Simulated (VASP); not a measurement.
Write the native input for VASP 6.6.1 that does the following.

| Property | Result |
| --- | --- |
| Task | single point |
| Functional | PBE |
| Potentials or basis | VASP PAW PBE potentials, release 64 (Hf_pv, As) |
| Cutoff | 520 eV |
| k mesh | 4 × 4 × 4 |
| Occupations | gaussian, width 0.1 eV |
| Spin | no spin polarisation |
| Dipole correction | no |
| Further INCAR settings | ALGO = Normal; EDIFF = 1e-06; NBANDS = 34 |

The structure of Hf3As4 lies in POSCAR:

```
Hf3As4
1.0
    5.8680879123      0.0000000000      0.0000000000
    0.0000000000      5.8680879123      0.0000000000
    0.0000000000      0.0000000000      5.8680879123
Hf As
3 4
Direct
    0.0000000000      0.0000000000      0.5000000000
    0.0000000000      0.5000000000      0.0000000000
    0.5000000000      0.0000000000      0.0000000000
    0.2653884697      0.2653884697      0.2653884697
    0.2653884697      0.7346115303      0.7346115303
    0.7346115303      0.2653884697      0.7346115303
    0.7346115303      0.7346115303      0.2653884697
```

This cell differs from its parent crystal: atoms taken out.

One way to write it, as run:

INCAR

```
PREC = Accurate ; ENCUT = 520
EDIFF = 1E-6 ; ISMEAR = 0
SIGMA = 0.1 ; LREAL = False
LASPH = True ; NELM = 60
ALGO = Normal ; ISIF = 2
LWAVE = False ; LCHARG = False
GGA = PE ; NBANDS = 34
```

KPOINTS

```
regular mesh
0
Gamma
  4 4 4
```

Potentials or basis: VASP PAW PBE potentials, release 64 (Hf_pv, As).

Command:

```sh
$ cat potpaw_PBE.64/Hf_pv/POTCAR potpaw_PBE.64/As/POTCAR > POTCAR
$ mpirun -np 1 vasp_std > vasp.out
```

It gave:

* Pressure: -0.2 GPa
* Largest force: 0.017 eV/Å
* Band gap on the k mesh: 1.06 eV (least direct gap 1.11 eV)

Caveat: the cell differs from its parent crystal (atoms taken out); spin-orbit coupling is left out, which moves the levels of the heavy elements.

Run time: 51 s on 1 thread of AMD EPYC 9R45 (Zen 5) (shared host), peak memory 0.3 GiB.
